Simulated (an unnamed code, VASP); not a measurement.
## Au in VASP and in the unnamed code

```
CELL_PARAMETERS angstrom
2.55607 0.00000 0.00000
0.00000 2.55607 0.00000
0.00000 0.00000 2.55607
ATOMIC_POSITIONS crystal
Au 0.00000 0.00000 0.00000
```

Alike in both runs: task single point; functional LDA; k mesh 13 × 13 × 13; occupations fermi-dirac, width 0.1 eV; no spin polarisation.

|  | VASP | unnamed code |
| --- | --- | --- |
| version | VASP 6.6.1 | unnamed code |
| potentials or method | VASP PAW LDA potentials, release 64 (Au), cutoff 520 eV | plane waves (420 eV) with PAW, scalar-relativistic |
| valence electrons in the cell | 11 | 19 |

|  | VASP | unnamed code | unnamed code less VASP |
| --- | --- | --- | --- |
| pressure (GPa) | 27.7 | 27.0 | -0.72 |

LDA's correlation is that of Perdew and Zunger in VASP and of Perdew and Wang (1992) in the unnamed code. VASP's potentials hold 11 valence electrons a cell and the unnamed code's 19, so a difference there can come from the potentials and not from the codes.

Neither program's run includes spin-orbit coupling.

Run times:

|  | VASP | unnamed code |
| --- | --- | --- |
| wall time | not given | 1.2 s |
| run on | 1 core | 2 threads |
| processor | AMD EPYC 7R13 (Zen 3) | Arm Neoverse V1 |
| launch command | `mpirun -np 1 vasp_std > vasp.out` | `dft run input.yaml --threads 2 --pin off --max-ram 5120MiB --backend cpu --events-out ev --progress --plain --runs-dir out` |

Each time is that of a single run on a shared host, so it is rough. A run may also have computed things that aren't shown. The unnamed code was a development build.
